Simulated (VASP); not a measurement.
Input of a VASP 6.6.1 run:

INCAR

```
PREC = Accurate
ENCUT = 520
EDIFF = 1E-6
ISMEAR = 0
SIGMA = 0.1
LREAL = False
LASPH = True
NELM = 80
ALGO = Fast
ISIF = 2
LWAVE = False
LCHARG = False
GGA = PE
NBANDS = 50
```

File KPOINTS:

```
Automatic mesh
0
Gamma
  9 9 1
```

The input POSCAR:

```
K
1.0
    4.5306567862      0.0000000000      0.0000000000
   -2.2653283931      4.1280213660      0.0000000000
    0.0000000000      0.0000000000     34.7880497340
K
9
Direct
    0.0000000000      0.0000000000      0.0000000000
    0.0000000000      0.0000000000      0.7777896043
    0.3333333333      0.6666666667      0.8888770624
    0.6666666667      0.3333333333      0.3333333333
    0.6666666667      0.3333333333      0.1111229376
    0.0000000000      0.0000000000      0.2222103957
    0.3333333333      0.6666666667      0.6666666667
    0.3333333333      0.6666666667      0.4444562709
    0.6666666667      0.3333333333      0.5555437291
```

Potentials or basis: VASP PAW PBE potentials, release 64 (K_sv).

Run with:

```sh
$ cat potpaw_PBE.64/K_sv/POTCAR > POTCAR
$ mpirun -np 1 vasp_std > vasp.out
```

Problem. What does it give for the largest force?

Solution. 0.013 eV/Å.

Problem. Predict the pressure.

Solution. 0.1 GPa.

Forces in eV/Å, atoms in the order of the input:
```
K    0.000  0.000  0.000
K    0.000  0.013  0.000
K    0.000 -0.013  0.000
K    0.000  0.000  0.000
K    0.000  0.013  0.000
K    0.000 -0.013  0.000
K    0.000  0.000  0.000
K    0.000  0.013  0.000
K    0.000 -0.013  0.000
```

Caveat: the cell differs from its parent crystal (uniaxial strain along a: -4.0 %).

Time and hardware: the PBE single point behind this (9 atoms in its input) needed 13 min of wall time on one MPI rank of Intel Xeon 6975P-C (Granite Rapids). The host was shared with other jobs, which can slow a run.
